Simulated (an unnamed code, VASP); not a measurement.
## Two plane-wave programs on TaS2

File INCAR:

```
SYSTEM = TaS2
PREC     = Accurate       ! precision mode
ENCUT    = 400            ! plane-wave cutoff, eV
EDIFF    = 1E-6           ! SCF threshold, eV
ISMEAR   = 0              ! smearing method
SIGMA    = 0.04           ! smearing width, eV
LREAL    = .False.        ! projectors in reciprocal space
LASPH    = .True.         ! aspherical terms in the spheres
NELM     = 120            ! most SCF steps
ALGO     = Normal         ! electronic algorithm
ISIF     = 2              ! what is computed and relaxed
LWAVE    = .False.        ! write WAVECAR
LCHARG   = .False.        ! write CHGCAR
LDIPOL   = .True.       
IDIPOL   = 3            
DIPOL    = 0.5 0.5 0.376
GGA      = PS             ! functional
NBANDS   = 18             ! bands
GGA_COMPAT= .False.      
NELMDL   = -8
```

File KPOINTS:

```
Automatic mesh
0
Gamma
  12 12 1
  0 0 0
```

File POSCAR:

```
TaS2
1.0
    3.2356025453      0.0000000000      0.0000000000
   -1.6178012726      2.8021140008      0.0000000000
    0.0000000000      0.0000000000     24.5200000000
S Ta
2 1
Direct
    0.6666666667      0.3333333333      0.3120796020
    0.6666666667      0.3333333333      0.4406759338
    0.3333333333      0.6666666667      0.3765068420
```

Input for the unnamed code:

```yaml
crystal:
  lattice:
    - [3.2356025453, 0.0, 0.0]
    - [-1.6178012726, 2.8021140008, 0.0]
    - [0.0, 0.0, 24.52]
  atoms:
    - { symbol: S, position: [0.6666666667, 0.3333333333, 0.312079602] }
    - { symbol: Ta, position: [0.3333333333, 0.6666666667, 0.376506842] }
    - { symbol: S, position: [0.6666666667, 0.3333333333, 0.4406759338] }
basis:
  ecutwfc: 420
kpoints:
  mp_grid: { grid: [12, 12, 1] }
hamiltonian:
  xc: pbesol
  pseudopotentials: { kind: paw, paw: { folder: soft_1 } }
scf:
  occupations: { method: gaussian, width: 0.04 }
  n_extra_bands: 7
  max_iter: 160
output:
  forces: true
  eigenvalues: true
  write_density: true
  write_potential: true
  elf: true
  volumetric_format: npy
efield:
  axis: 3
  dipole_correction: true
```

Alike in both runs: task single point; functional PBEsol; k mesh 12 × 12 × 1; occupations gaussian, width 0.04 eV; no spin polarisation.

|  | VASP | unnamed code |
| --- | --- | --- |
| version | VASP 6.6.1 | unnamed code |
| potentials or method | VASP PAW PBE potentials, release 64 (S, Ta_pv), cutoff 400 eV | scalar-relativistic, plane waves, PAW |
| valence electrons in the cell | 23 | 25 |

|  | VASP | unnamed code | unnamed code less VASP |
| --- | --- | --- | --- |
| gap on the k mesh at the Fermi level (eV) | none | none | - |
| rms of the force components (eV/Å) | 0.038 | 0.034 | -0.0045 |

VASP's potentials were made for PBE, not for PBEsol, and the unnamed code warns of the same on its side. A gap of «none» marks a metal or a gap that the smearing closes. VASP's potentials hold 23 valence electrons a cell and the unnamed code's 25, so a difference there can come from the potentials and not from the codes. The unnamed code's warnings: xc potential rough in thin density.

Spin-orbit coupling is off throughout.

Time and hardware:

- unnamed code: 6.8 s of wall time on 2 threads of an Intel Xeon Platinum 8259CL (Skylake/Cascade Lake), started by `dft run input.yaml --threads 2 --pin off --max-ram 5120MiB --backend cpu --events-out ev --progress --plain --runs-dir out`.

Each run was timed once on a host shared with other jobs, which can slow it. A run may also have computed things that aren't shown. The unnamed code was a development build. These times show the scale of the cost.
